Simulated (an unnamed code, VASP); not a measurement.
# Two plane-wave programs on MgS

```
CELL_PARAMETERS angstrom
0.00000 2.60440 2.60440
2.60440 0.00000 2.60440
2.60440 2.60440 0.00000
ATOMIC_POSITIONS crystal
Mg 0.00000 0.00000 0.00000
S 0.50000 0.50000 0.50000
```

Alike in both runs: task relaxation of cell and atoms; functional LDA; k mesh 8 × 8 × 8; occupations gaussian, width 0.02 eV; no spin polarisation.

```csv
,VASP,unnamed code
version,VASP 6.6.1,unnamed code
potentials or method,"VASP PAW LDA potentials, release 64 (Mg, S), cutoff 600 eV","scalar-relativistic, plane waves, PAW"
valence electrons in the cell,8,16
```

|  | VASP | unnamed code | unnamed code less VASP |
| --- | --- | --- | --- |
| gap on the k mesh at the Fermi level, each at its own relaxed structure (eV) | 2.66 | 2.65 | -0.014 |
| relaxed volume (Å³/atom) | 16.76 | 16.87 | +0.118 |
| relaxed cell length with the largest relative difference (Å) | 3.619 | 3.627 | +0.0085 |

LDA's correlation is that of Perdew and Zunger in VASP and of Perdew and Wang (1992) in the unnamed code. VASP's potentials hold 8 valence electrons a cell and the unnamed code's 16, so a difference there can come from the potentials and not from the codes.

Cost of the runs:

|  | VASP | unnamed code |
| --- | --- | --- |
| wall time | not given | 2.8 s |
| run on | 1 core | 2 threads |
| processor | Intel Xeon 6975P-C | Arm Neoverse V1 |
| launch command | `mpirun -np 1 vasp_std > vasp.out` | `dft run input.yaml --threads 2 --pin off --max-ram 5120MiB --backend cpu --events-out ev --progress --plain --runs-dir out` |

Each run was timed once on a shared host, so it is rough. The unnamed code's time covers its whole relaxation, of 5 steps. The unnamed code was a development build. These times show the scale of the cost.
